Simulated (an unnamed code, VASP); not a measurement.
One calculation of BaZnSbF, two programs

POSCAR

```
BaZnSbF
1.0
    4.4539114904      0.0000000000      0.0000000000
    0.0000000000      4.4539114904      0.0000000000
    0.0000000000      0.0000000000      9.7520459335
Ba Zn Sb F
2 2 2 2
Direct
    0.0000000000      0.5000000000      0.3507091586
    0.5000000000      0.0000000000      0.6492908414
    0.5000000000      0.5000000000      0.0000000000
    0.0000000000      0.0000000000      0.0000000000
    0.5000000000      0.0000000000      0.1650113303
    0.0000000000      0.5000000000      0.8349886697
    0.5000000000      0.5000000000      0.5000000000
    0.0000000000      0.0000000000      0.5000000000
```

The input INCAR.step1:

```
SYSTEM = BaZnSbF
PREC = Accurate
ENCUT = 660
ISMEAR = -1
SIGMA = 0.02
LREAL = .False.
LASPH = .True.
NELM = 120
NBANDS = 44
GGA = PE
ALGO = Normal
EDIFF = 1E-5
LWAVE = .True.
LCHARG = .False.
GGA_COMPAT = .False.
```

Contents of INCAR.step2:

```
SYSTEM = BaZnSbF
PREC = Accurate
ENCUT = 660
EDIFF = 1E-6
ISMEAR = -1
SIGMA = 0.02
LREAL = .False.
LASPH = .True.
NELM = 120
ALGO = Normal
ISIF = 2
LWAVE = .False.
LCHARG = .True.
METAGGA = R2SCAN
LMIXTAU = .True.
LELF = .True.
LVHAR = .True.
NBANDS = 44
ISTART = 1
GGA_COMPAT = .False.
```

The input KPOINTS:

```
Automatic mesh
0
Gamma
  6 6 4
  0 0 0
```

Input for the unnamed code:

```yaml
crystal:
  lattice:
    - [4.4539114904, 0.0, 0.0]
    - [0.0, 4.4539114904, 0.0]
    - [0.0, 0.0, 9.7520459335]
  atoms:
    - { symbol: Ba, position: [0.0, 0.5, 0.3507091586] }
    - { symbol: Ba, position: [0.5, 0.0, 0.6492908414] }
    - { symbol: Zn, position: [0.5, 0.5, 0.0] }
    - { symbol: Zn, position: [0.0, 0.0, 0.0] }
    - { symbol: Sb, position: [0.5, 0.0, 0.1650113303] }
    - { symbol: Sb, position: [0.0, 0.5, 0.8349886697] }
    - { symbol: F, position: [0.5, 0.5, 0.5] }
    - { symbol: F, position: [0.0, 0.0, 0.5] }
kpoints:
  mp_grid: { grid: [6, 6, 4] }
  band_path:
    path:
      - [0.0, 0.0, 0.0]
      - [0.0, 0.5, 0.0]
      - [0.5, 0.5, 0.0]
      - [0.0, 0.0, 0.5]
      - [0.0, 0.5, 0.5]
      - [0.5, 0.5, 0.5]
      - [0.05, 0.05, 0.0]
    npoints: 1
hamiltonian:
  xc: r2scan
scf:
  occupations: { method: fermi_dirac, width: 0.02 }
  n_extra_bands: 6
output:
  forces: true
  stress: true
  eigenvalues: true
```

Alike in both runs: task single point; functional r2SCAN; k mesh 6 × 6 × 4; occupations fermi-dirac, width 0.02 eV; no spin polarisation.

|  | VASP | unnamed code |
| --- | --- | --- |
| version | VASP 6.6.1 | unnamed code |
| potentials or method | VASP PAW PBE potentials, release 64 (Ba_sv, Zn, Sb, F) | plane waves, PAW |
| plane-wave cutoff (eV) | 660 | 500 |
| valence electrons in the cell | 68 | 88 |

```csv
,VASP,unnamed code,unnamed code less VASP
pressure (GPa),0.6,0.0,-0.56
rms of the force components (eV/Å),0.028,0.000,-0.0284
```

VASP's potentials were made for PBE, not for r2SCAN. Atom by atom the forces differ by 0.029 eV/Å (rms over components). VASP's potentials hold 68 valence electrons a cell and the unnamed code's 88, so a difference there can come from the potentials and not from the codes.

Neither program's run includes spin-orbit coupling.

Run times:

|  | unnamed code | VASP |
| --- | --- | --- |
| wall time | 27 s | not given |
| run on | 2 threads | 1 core |
| processor | Arm Neoverse V2 | Intel Xeon 6975P-C (Granite Rapids) |
| launch command | `dft run input.yaml --threads 2 --pin off --max-ram 3686MiB --backend cpu --events-out ev --progress --plain --runs-dir out` | `mpirun -np 1 vasp_std > vasp.out` |

Each time is that of a single run on a shared host, so it is rough. A run may also have computed things that aren't shown. The unnamed code was a development build.
